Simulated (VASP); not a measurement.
Crystal: Co.

```
Co
1.0
     2.42715    0.00000    0.00000
    -1.21357    2.10197    0.00000
     0.00000    0.00000    3.91265
Co
2
Cartesian
  0.0000 1.4013 0.9782
  1.2136 0.7007 2.9345
```

Base run:

* Program: VASP 6.6.1
* Functional: r2SCAN
* Potentials or basis: VASP PAW PBE potentials, release 64 (Co)
* Cutoff: 660 eV
* k mesh: 15 × 15 × 8
* Occupations: fermi-dirac, width 0.3 eV
* Spin: no spin polarisation

Its results: band gap on the k mesh zero (bands 9 and 10 overlap by 1.70 eV); pressure 4.8 GPa.

Problem. The run is repeated on the same cell with these changes: occupations from fermi-dirac, width 0.3 eV to fermi-dirac, width 0.6 eV. What comes out?

Solution. Band gap on the k mesh zero (bands 9 and 10 overlap by 1.71 eV); pressure 15.8 GPa.

Caveats: the cell stands under pressure; so wide a smearing shifts energies and pressures; the PAW data sets were made with another functional, which shifts forces and pressure a little; the run has no spin polarisation.

Timing: of two timed runs behind this (r2SCAN single point; inputs of 2 atoms), the shorter needed 2.1 min of wall time and the longer 2.4 min, on one MPI rank of Intel Xeon (Emerald Rapids) or Intel Xeon 8481C. Launch command: `mpirun -np 1 vasp_std > vasp.out`. The hosts were shared, so the times are rough.
